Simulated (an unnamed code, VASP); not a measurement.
## One calculation of GeSe, two programs

```
CELL_PARAMETERS angstrom
3.96286 0.00000 0.00000
0.00000 4.23349 0.00000
0.00000 0.00000 22.70204
ATOMIC_POSITIONS crystal
Ge 0.75000 0.59896 0.20214
Ge 0.25000 0.09896 0.30888
Ge 0.37500 0.34896 0.48013
Ge 0.87500 0.84896 0.58687
Se 0.25000 0.01749 0.19822
Se 0.75000 0.51749 0.31279
Se 0.87500 0.76749 0.47621
Se 0.37500 0.26749 0.59079
```

Alike in both runs: task single point; functional PBE; dispersion D3(BJ); k mesh 7 × 6 × 1; occupations gaussian, width 0.05 eV; no spin polarisation.

```csv
,VASP,unnamed code
version,VASP 6.6.1,unnamed code
potentials or method,"VASP PAW PBE potentials, release 64 (Ge_d, Se)","scalar-relativistic, plane waves, PAW"
plane-wave cutoff (eV),410,420
valence electrons in the cell,80,120
```

|  | VASP | unnamed code | unnamed code less VASP |
| --- | --- | --- | --- |
| gap on the k mesh at the Fermi level (eV) | 1.19 | 1.19 | +0.002 |
| least direct gap on the mesh (eV) | 1.45 | 1.46 | +0.006 |
| rms of the force components (eV/Å) | 0.052 | 0.046 | -0.0056 |

VASP's potentials hold 80 valence electrons a cell and the unnamed code's 120, so a difference there can come from the potentials and not from the codes. The unnamed code's warnings: dispersion switch in reach.

Cost of the runs:

|  | VASP | unnamed code |
| --- | --- | --- |
| wall time | not given | 37 s |
| run on | 1 core | 2 threads |
| processor | virtual AMD Turin | Arm Neoverse V2 |
| launch command | `mpirun -np 1 vasp_std > vasp.out` | `dft run input.yaml --threads 2 --pin off --max-ram 6144MiB --backend cpu --events-out ev --progress --plain --runs-dir out` |

Each time is that of a single run on a shared host, so it is rough. A run may also have computed things that aren't shown. The unnamed code was a development build.
